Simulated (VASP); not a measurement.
# MnGa3 (Fm-3m) in VASP: further runs

The runs below take MnGa3 through single point, relaxation of cell and atoms, with PBE.

Everything below comes from runs of VASP 6.6.1. Logs are shortened: lines on timing, memory, paths and dates and some standing lists are left out, and cuts for length are marked.

### 1 The cell of the first run

The structure is cubic, space group Fm-3m (No. 225). The conventional cell has a = 6.579 Å, b = 6.579 Å, c = 6.579 Å, α = 90.00°, β = 90.00°, γ = 90.00°. Within 3.8 Å of Ga (site symmetry -43m) lie 10 Ga at 2.85 to 3.29 Å and 4 Mn at 2.85 Å. Within 3.8 Å of Ga (site symmetry m-3m) lie 8 Ga at 2.85 Å and 6 Mn at 3.29 Å. Mn (site symmetry m-3m) has 14 Ga at 2.85 to 3.29 Å within 3.8 Å.

### 2 Single point, PBE

INCAR reads:

```
PREC = Accurate
ENCUT = 520
EDIFF = 1E-6
ISMEAR = 0
SIGMA = 0.1
LREAL = F
LASPH = T
NELM = 100
ALGO = Fast
ISIF = 2
LWAVE = F
LCHARG = T
GGA = PE
LELF = T
LVHAR = T
NBANDS = 34
```

KPOINTS reads:

```
regular mesh
0
Gamma
  12 12 12
```

POSCAR reads:

```
MnGa3
1.0
    0.0000000000      3.2894277107      3.2894277107
    3.2894277107      0.0000000000      3.2894277107
    3.2894277107      3.2894277107      0.0000000000
Ga Mn
3 1
Direct
    0.2500000000      0.2500000000      0.2500000000
    0.7500000000      0.7500000000      0.7500000000
    0.5000000000      0.5000000000      0.5000000000
    0.0000000000      0.0000000000      0.0000000000
```

Potentials or basis: VASP PAW PBE potentials, release 64 (Ga_d, Mn_pv).

On the command line:

```bash
$ cat potpaw_PBE.64/Ga_d/POTCAR potpaw_PBE.64/Mn_pv/POTCAR > POTCAR
$ mpirun -np 1 vasp_std > vasp.out
```

OUTCAR:

```text
PREC = Accurate
   ENCUT = 520
   EDIFF = 1E-6
   ISMEAR = 0
   LREAL = F
   LASPH = T
   NELM = 100
   ISIF = 2
   GGA = PE

 ion  position               nearest neighbor table
   1  0.250  0.250  0.250-   4 2.85   4 2.85   4 2.85   3 2.85   4 2.85   3 2.85   3 2.85   3 2.85

   2  0.750  0.750  0.750-   3 2.85   3 2.85   3 2.85   3 2.85   4 2.85   4 2.85   4 2.85   4 2.85

   3  0.500  0.500  0.500-   1 2.85   1 2.85   1 2.85   1 2.85   2 2.85   2 2.85   2 2.85   2 2.85

   4  0.000  0.000  0.000-   2 2.85   2 2.85   2 2.85   1 2.85   2 2.85   1 2.85   1 2.85   1 2.85

  LATTYP: Found a face centered cubic cell.
 ALAT       =     6.5788554214

  Lattice vectors:

 A1 = (   0.0000000000,   3.2894277107,   3.2894277107)
 A2 = (   3.2894277107,   0.0000000000,   3.2894277107)
 A3 = (   3.2894277107,   3.2894277107,   0.0000000000)

Analysis of symmetry for initial positions (statically):
=====================================================================
 Subroutine PRICEL returns:
 Original cell was already a primitive cell.

 Routine SETGRP: Setting up the symmetry group for a
 face centered cubic supercell.

 Subroutine GETGRP returns: Found 48 space group operations
 (whereof 48 operations were pure point group operations)
 out of a pool of 48 trial point group operations.

The static configuration has the point symmetry O_h .

Analysis of symmetry for dynamics (positions and initial velocities):
=====================================================================
 Subroutine PRICEL returns:
 Original cell was already a primitive cell.

 Routine SETGRP: Setting up the symmetry group for a
 face centered cubic supercell.

 Subroutine GETGRP returns: Found 48 space group operations
 (whereof 48 operations were pure point group operations)
 out of a pool of 48 trial point group operations.

The dynamic configuration has the point symmetry O_h .

 Subroutine INISYM returns: Found 48 space group operations
 (whereof 48 operations are pure point group operations),
 and found     1 'primitive' translations

----------------------------------------------------------------------------------------

                                     Primitive cell

  volume of cell :      71.1854

  direct lattice vectors                    reciprocal lattice vectors
     0.000000000  3.289427711  3.289427711    -0.152002124  0.152002124  0.152002124
     3.289427711  0.000000000  3.289427711     0.152002124 -0.152002124  0.152002124
     3.289427711  3.289427711  0.000000000     0.152002124  0.152002124 -0.152002124

  length of vectors
     4.651953281  4.651953281  4.651953281     0.263275402  0.263275402  0.263275402

  position of ions in fractional coordinates (direct lattice)
     0.250000000  0.250000000  0.250000000
     0.750000000  0.750000000  0.750000000
     0.500000000  0.500000000  0.500000000
     0.000000000  0.000000000  0.000000000

  ion indices of the primitive-cell ions
   primitive index   ion index
                 1           1
                 2           2
                 3           3
                 4           4

----------------------------------------------------------------------------------------

 KPOINTS: regular mesh

Automatic generation of k-mesh.
 Grid dimensions read from file:
 generate k-points for:   12   12   12

 Generating k-lattice:

  Cartesian coordinates                     Fractional coordinates (reciprocal lattice)
    -0.012666844  0.012666844  0.012666844     0.083333333  0.000000000  0.000000000
     0.012666844 -0.012666844  0.012666844     0.000000000  0.083333333  0.000000000
     0.012666844  0.012666844 -0.012666844     0.000000000  0.000000000  0.083333333

  Length of vectors
     0.021939617  0.021939617  0.021939617

  Shift w.r.t. Gamma in fractional coordinates (k-lattice)
     0.000000000  0.000000000  0.000000000

 Subroutine IBZKPT returns following result:
 ===========================================

 Found     72 irreducible k-points:

 Following reciprocal coordinates:
            Coordinates               Weight
  0.000000  0.000000  0.000000      1.000000
  0.083333  0.000000  0.000000      8.000000
  0.166667  0.000000  0.000000      8.000000
  0.250000  0.000000  0.000000      8.000000
  0.333333  0.000000  0.000000      8.000000
  0.416667  0.000000  0.000000      8.000000
[... 16 lines left out ...]
  0.500000  0.166667  0.000000     24.000000
 -0.416667  0.166667  0.000000     24.000000
 [... further k-points ...]
   k-points           NKPTS =     72   k-points in BZ     NKDIM =     72   number of bands    NBANDS=     34
   number of dos      NEDOS =    301   number of ions     NIONS =      4
   total plane-waves  NPLWV =  46656
   dimension x,y,z NGX =    36 NGY =   36 NGZ =   36
   dimension x,y,z NGXF=    72 NGYF=   72 NGZF=   72
   ions per type =               3   1
   NGX,Y,Z   is equivalent  to a cutoff of  12.87, 12.87, 12.87 a.u.
   NGXF,Y,Z  is equivalent  to a cutoff of  25.73, 25.73, 25.73 a.u.
 SYSTEM =  unknown system
   PREC   = accura    normal or accurate (medium, high low for compatibility)
   ISTART =      0    job   : 0-new  1-cont  2-samecut
   ICHARG =      2    charge: 1-file 2-atom 10-const
   ISPIN  =      1    spin polarized calculation?
   LNONCOLLINEAR =      F non collinear calculations
   LSORBIT =      F    spin-orbit coupling
   LASPH  =      T    aspherical Exc in radial PAW
   ENCUT  =  520.0 eV  38.22 Ry    6.18 a.u.   8.65  8.65  8.65*2*pi/ulx,y,z
   NELM   =    100;   NELMIN=  2; NELMDL= -5     # of ELM steps
   EDIFF  = 0.1E-05   stopping-criterion for ELM
   LREAL  =      F    real-space projection
   EDIFFG = 0.1E-04   stopping-criterion for IOM
   NSW    =      0    number of steps for IOM
   IBRION =     -1    ionic relax: 0-MD 1-quasi-New 2-CG
   NFREE  =      0    steps in history (QN), initial steepest desc. (CG)
   ISIF   =      2    stress and relaxation
   ISYM   =      2    0-nonsym 1-usesym 2-fastsym
   POTIM  = 0.5000    time-step for ionic-motion
   TEBEG  =    0.0;   TEEND  =   0.0 temperature during run
   PSTRESS=    0.0 pullay stress
   NELECT =      52.0000    total number of electrons
   NUPDOWN=      -1.0000    fix difference up-down
   EMIN   =  10.00;   EMAX   =-10.00  energy-range for DOS
   EFERMI =   0.00;   METHOD = LEGACY
   ISMEAR =     0;   SIGMA  =   0.10  broadening in eV -4-tet -1-fermi 0-gaus
   EFERMI_NEDOS =   21; number of points for ismear=-14 and -15
   IALGO  =     68    algorithm
   IMIX   =      4    mixing-type and parameters
     AMIX     =   0.40;   BMIX     =  1.00
     AMIX_MAG =   1.60;   BMIX_MAG =  1.00
  volume/ion in A,a.u.               =      17.80       120.10
  Fermi-wavevector in a.u.,A,eV,Ry     =   1.474390  2.786192 29.576682  2.173825
  Thomas-Fermi vector in A             =   2.589167
   LORBIT       =      0    0 simple, 1 ext, 2 COOP (PROOUT), +10 PAW based schemes
   GGA     = PE    functional components
   LHFCALC =     F    Hartree Fock is set to
   AEXX    =    0.0000 exact exchange contribution
   IVDW    =     0    specifies the selected vdW correction
   LEPSILON=     F    determine dielectric tensor
   LRPA    =     F    only Hartree local field effects (RPA)
 non-spin polarized calculation
 RMM-DIIS sequential band-by-band and
 Gauss-broadening in eV      SIGMA  =   0.10
  energy-cutoff  :      520.00
  volume of cell :       71.19
 maximum number of plane-waves:      1936
   NGX = 17   NGY = 17   NGZ = 17

 number of electron      51.9999995 magnetization

 Free energy of the ion-electron system (eV)
  ---------------------------------------------------
  ext. energy  EPLUGINS =         0.00000000
  ---------------------------------------------------
  free energy    TOTEN  =       -15.65413839 eV

  energy without entropy =      -15.62139735  energy(sigma->0) =      -15.63776787

 E-fermi :   5.7888     XC(G=0): -11.2841

 val. band max:        5.7874607260   @ k =  -0.4167   0.2500   0.0000
 cond. band min:       5.7896894474   @ k =  -0.1667   0.2500   0.0833
 fundamental gap:      0.0022287214
 Fermi energy:         5.7887946299

 k-point     1 :       0.0000    0.0000    0.0000
  band No.  band energies     occupation
      1     -41.6289      2.00000
      2     -41.6289      2.00000
      3     -41.6289      2.00000
      4      -9.1661      2.00000
      5      -9.1661      2.00000
      6      -9.1583      2.00000
[... 26 lines left out ...]
     33       9.3719      0.00000
     34       9.3719      0.00000

 k-point     2 :       0.0833    0.0000    0.0000
  band No.  band energies     occupation
      1     -41.6289      2.00000
      2     -41.6289      2.00000
      3     -41.6289      2.00000
      4      -9.1631      2.00000
      5      -9.1631      2.00000
      6      -9.1602      2.00000
[... 26 lines left out ...]
     33       9.3917      0.00000
     34       9.3991      0.00000

 k-point     3 :       0.1667    0.0000    0.0000
  band No.  band energies     occupation
      1     -41.6290      2.00000
      2     -41.6289      2.00000
      3     -41.6289      2.00000
      4      -9.1654      2.00000
      5      -9.1654      2.00000
      6      -9.1641      2.00000
[... 26 lines left out ...]
     33       9.6626      0.00000
     34       9.6729      0.00000
[... 704 lines left out ...]
 k-point    23 :       0.5000    0.1667    0.0000
  band No.  band energies     occupation
      1     -41.6292      2.00000
      2     -41.6290      2.00000
      3     -41.6290      2.00000
      4      -9.1859      2.00000
      5      -9.1823      2.00000
      6      -9.1662      2.00000
[... 26 lines left out ...]
     33      12.2208      0.00000
     34      13.2233      0.00000

 k-point    24 :      -0.4167    0.1667    0.0000
  band No.  band energies     occupation
      1     -41.6292      2.00000
      2     -41.6290      2.00000
      3     -41.6290      2.00000
      4      -9.1849      2.00000
      5      -9.1836      2.00000
      6      -9.1664      2.00000
[... 26 lines left out ...]
     33      11.1249      0.00000
     34      11.8326      0.00000

 [... further k-points ...]

------------------------ aborting loop because EDIFF is reached ----------------------------------------

  FORCE on cell =-STRESS in cart. coord.  units (eV):
  Direction    XX          YY          ZZ          XY          YZ          ZX
  --------------------------------------------------------------------------------------
  -------------------------------------------------------------------------------------
  Total       -4.5155410     -4.5155410     -4.5155410     -0.0000000      0.0000000     -0.0000000
  in kB     -101.6317343   -101.6317343   -101.6317343     -0.0000000      0.0000000     -0.0000000
  external PRESSURE =    -101.6317343 kB  Pullay stress =       0.0000000 kB

 VOLUME and BASIS-vectors are now :
 -----------------------------------------------------------------------------
  energy-cutoff  :      520.00
  volume of cell :       71.19
      direct lattice vectors                 reciprocal lattice vectors
     0.000000000  3.289427711  3.289427711    -0.152002124  0.152002124  0.152002124
     3.289427711  0.000000000  3.289427711     0.152002124 -0.152002124  0.152002124
     3.289427711  3.289427711  0.000000000     0.152002124  0.152002124 -0.152002124

 POSITION                                       TOTAL-FORCE (eV/Angst)
 -----------------------------------------------------------------------------------
      1.64471      1.64471      1.64471        -0.000000     -0.000000     -0.000000
      4.93414      4.93414      4.93414         0.000000      0.000000      0.000000
      3.28943      3.28943      3.28943         0.000000      0.000000      0.000000
      0.00000      0.00000      0.00000         0.000000      0.000000      0.000000
 -----------------------------------------------------------------------------------
    total drift:                                0.000000      0.000000      0.000000

  FREE ENERGIE OF THE ION-ELECTRON SYSTEM (eV)
  ---------------------------------------------------
  free  energy   TOTEN  =       -15.6541383872 eV

  energy  without entropy=      -15.6213973499  energy(sigma->0) =      -15.63776787
```

Wall time 100 s (1 thread of Intel Xeon 6975P-C (Granite Rapids), shared host); peak memory 0.3 GiB.

What came out:

- Free energy: -15.6541 eV
- Pressure: -10.2 GPa
- Band gap on the k mesh: zero (bands 26 and 27 overlap by 0.47 eV)

Caveat: the cell stands under tension; the run has no spin polarisation.

### 3 Single point, PBE

This run uses another cell than the first one, of 18.82 Å³/atom.

INCAR reads:

```
SYSTEM = MnGa3
ALGO = Fast
EDIFF = 1E-6
ENCUT = 520
GGA = PE
ISIF = 2
ISMEAR = 0
LASPH = .TRUE.
LCHARG = .FALSE.
LREAL = .FALSE.
LWAVE = .FALSE.
NBANDS = 34
NELM = 100
PREC = Accurate
SIGMA = 0.1
```

KPOINTS reads:

```
k-points
0
G
  12 12 12
  0 0 0
```

POSCAR reads:

```
MnGa3
1.0
    0.0000000000      3.3515069832      3.3515069832
    3.3515069832      0.0000000000      3.3515069832
    3.3515069832      3.3515069832      0.0000000000
Ga Mn
3 1
Direct
    0.2500000000      0.2500000000      0.2500000000
    0.7500000000      0.7500000000      0.7500000000
    0.5000000000      0.5000000000      0.5000000000
    0.0000000000      0.0000000000      0.0000000000
```

Potentials or basis: VASP PAW PBE potentials, release 64 (Ga_d, Mn_pv).

On the command line:

```bash
$ cat potpaw_PBE.64/Ga_d/POTCAR potpaw_PBE.64/Mn_pv/POTCAR > POTCAR
$ mpirun -np 1 vasp_std > vasp.out
```

Run time: 1.8 min. Hardware: 1 thread of Intel Xeon 6975P-C (Granite Rapids), shared host; peak memory 0.31 GiB.

Results (log left out):

```yaml
Free_energy: -15.3743 eV
Pressure: -11.6 GPa
Band_gap_on_the_k_mesh: zero (bands 26 and 27 overlap by 0.38 eV)
```

Levels at points of the mesh, in eV from the Fermi level:
| k point | band 22 | band 23 | band 24 | band 25 | band 26 | band 27 | band 28 | band 29 | band 30 | band 31 |
| --- | --- | --- | --- | --- | --- | --- | --- | --- | --- | --- |
| (0.00, 0.00, 0.00) | -1.62 | -1.62 | -0.32 | -0.32 | -0.25 | 0.90 | 0.90 | 0.90 | 2.56 | 2.56 |
| (0.50, 0.00, 0.00) | -1.92 | -1.92 | -0.79 | -0.29 | -0.29 | 0.51 | 0.51 | 1.58 | 1.58 | 1.78 |
| (0.50, 0.50, 0.00) | -2.82 | -2.82 | -1.34 | -0.32 | -0.32 | -0.16 | 0.34 | 0.89 | 6.26 | 6.26 |

Caveat: the cell stands under tension; the run has no spin polarisation.

### 4 Single point, PBE

This run uses another cell than the first one, of 20.19 Å³/atom.

INCAR reads:

```
PREC     = Accurate       # precision mode
ENCUT    = 520            # plane-wave cutoff, eV
EDIFF    = 1E-7           # SCF threshold, eV
ISMEAR   = 0              # smearing method
SIGMA    = 0.1            # smearing width, eV
LREAL    = F              # projectors in reciprocal space
LASPH    = T              # aspherical terms in the spheres
NELM     = 80             # most SCF steps
ALGO     = Fast           # electronic algorithm
ISIF     = 2              # what is computed and relaxed
LWAVE    = F              # write WAVECAR
LCHARG   = F              # write CHGCAR
GGA      = PE             # functional
NBANDS   = 34             # bands
```

KPOINTS reads:

```
Automatic mesh
0
Gamma
  12 12 12
```

POSCAR reads:

```
MnGa3
1.0
    0.0000000000      3.4308618916      3.4308618916
    3.4308618916      0.0000000000      3.4308618916
    3.4308618916      3.4308618916      0.0000000000
Ga Mn
3 1
Direct
    0.2500000000      0.2500000000      0.2500000000
    0.7500000000      0.7500000000      0.7500000000
    0.5000000000      0.5000000000      0.5000000000
    0.0000000000      0.0000000000      0.0000000000
```

On the command line:

```bash
$ cat potpaw_PBE.64/Ga_d/POTCAR potpaw_PBE.64/Mn_pv/POTCAR > POTCAR
$ mpirun -np 1 vasp_std > vasp.out
```

Wall time 2.4 min (1 thread of Intel Xeon 6975P-C (Granite Rapids), shared host); peak memory 0.31 GiB.

Results (log left out):

* Free energy: -14.9547 eV
* Pressure: -12.8 GPa
* Band gap on the k mesh: zero (bands 26 and 27 overlap by 0.33 eV)

Levels at points of the mesh, in eV from the Fermi level:
```tsv
k point	band 23	band 24	band 25	band 26	band 27	band 28	band 29	band 30
(0.00, 0.00, 0.00)	-1.44	-0.60	-0.27	-0.27	0.96	0.96	0.96	2.43
(0.50, 0.00, 0.00)	-1.71	-0.74	-0.24	-0.24	0.58	0.58	1.49	1.49
(0.50, 0.50, 0.00)	-2.55	-1.32	-0.27	-0.27	-0.13	0.28	0.76	5.85
```

Caveat: the cell stands under tension; the run has no spin polarisation. Spin polarisation is off, so any magnetic state and its effect on volume and gap are missing.

### 5 Relaxation of cell and atoms, PBE, collinear spin, ferromagnetic start

This run uses another cell than the first one, of 14.30 Å³/atom.

INCAR reads:

```
SYSTEM = MnGa3
PREC = Accurate
ENCUT = 600
EDIFF = 1E-7
ISMEAR = 0
SIGMA = 0.1
LREAL = .False.
LASPH = .True.
NELM = 150
ALGO = Fast
ISIF = 3
LWAVE = .False.
LCHARG = .False.
ISPIN = 2
MAGMOM = 0 0 0 3.19
LORBIT = 11
LMAXMIX = 4
GGA = PE
IBRION = 2
NSW = 100
EDIFFG = -0.05
```

KPOINTS reads:

```
Automatic mesh
0
Gamma
  6 6 6
  0 0 0
```

POSCAR reads:

```
MnGa3
1.0
    0.0000000000      3.0581257835      3.0581257835
    3.0581257835      0.0000000000      3.0581257835
    3.0581257835      3.0581257835      0.0000000000
Ga Mn
3 1
Direct
    0.2500000000      0.2500000000      0.2500000000
    0.7500000000      0.7500000000      0.7500000000
    0.5000000000      0.5000000000      0.5000000000
    0.0000000000      0.0000000000      0.0000000000
```

On the command line:

```bash
$ cat potpaw_PBE.64/Ga_d/POTCAR potpaw_PBE.64/Mn_pv/POTCAR > POTCAR
$ mpirun -np 1 vasp_std > vasp.out
```

It took 18 min on 1 thread of Oxide Virtual Turin-like, shared host; peak memory 0.25 GiB.

It converged, with:

| Item | Value |
| --- | --- |
| Free energy | -16.0714 eV |
| Relaxed volume | 15.01 Å³/atom |
| Relaxed cell | a = 4.395 Å, b = 4.395 Å, c = 4.395 Å, α = 60.00°, β = 60.00°, γ = 60.00° |
| Space group after relaxing (to 0.1 Å) | Fm-3m (No. 225) |
| Ionic steps | 5 |
| Pressure after relaxing | -0.2 GPa |
| Band gap on the k mesh | zero (filled and empty bands overlap) |
| Net moment | 0.00 μB per cell |
| Valence electrons inside the program's atomic spheres | Ga 11.65, 11.63 (each value once); Mn 11.69 |

The path:
```csv
step,energy change (eV),largest force (eV/Å),pressure (GPa),volume (Å³)
1,0.0000,0.0000,14.15,57.20
2,0.7087,0.0000,-8.48,68.31
3,0.5094,0.0000,-4.53,63.51
4,0.4711,0.0000,-2.61,61.81
5,0.4553,0.0000,-0.19,60.04
```

Final structure:
```
Ga Mn
1.0
     0.00000    3.10798    3.10798
     3.10798    0.00000    3.10798
     3.10798    3.10798    0.00000
Ga Mn
3 1
Direct
  0.25000 0.25000 0.25000
  0.75000 0.75000 0.75000
  0.50000 0.50000 0.50000
  0.00000 0.00000 0.00000
```

Levels at points of the mesh, in eV from the Fermi level:
Spin up:
```
           k point  band 24  band 25  band 26  band 27  band 28  band 29
(0.00, 0.00, 0.00)    -0.54    -0.54     0.65     0.65     0.65     0.97
(0.50, 0.00, 0.00)    -0.97    -0.47    -0.47     0.26     0.26     1.94
(0.50, 0.50, 0.00)    -1.45    -0.49    -0.49    -0.31     0.62     1.42
```
Spin down:
```csv
k point,band 24,band 25,band 26,band 27,band 28,band 29
"(0.00, 0.00, 0.00)",-0.54,-0.54,0.65,0.65,0.65,0.97
"(0.50, 0.00, 0.00)",-0.97,-0.47,-0.47,0.26,0.26,1.94
"(0.50, 0.50, 0.00)",-1.45,-0.49,-0.49,-0.31,0.62,1.42
```

### 6 The runs side by side

```csv
cell,further INCAR settings,gap on the mesh (eV),pressure (GPa)
"a = 4.652 Å, angles 60.0°, 4 atoms",ALGO = Fast; EDIFF = 1e-06; NBANDS = 34,none,-10.2
"a = 4.740 Å, angles 60.0°, 4 atoms",ALGO = Fast; EDIFF = 1e-06; NBANDS = 34,none,-11.6
"a = 4.852 Å, angles 60.0°, 4 atoms",ALGO = Fast; EDIFF = 1e-07; NBANDS = 34,none,-12.8
```

Alike in all rows: task single point; level PBE; potentials or basis VASP PAW PBE potentials, release 64 (Ga_d, Mn_pv); no spin polarisation; k mesh 12 × 12 × 12; cutoff (eV) 520; smearing gaussian 0.1 eV.

Caveats: the cell stands under tension; the run has no spin polarisation.

Total energies depend on the potentials used, so only differences within one code and one set of settings carry meaning.
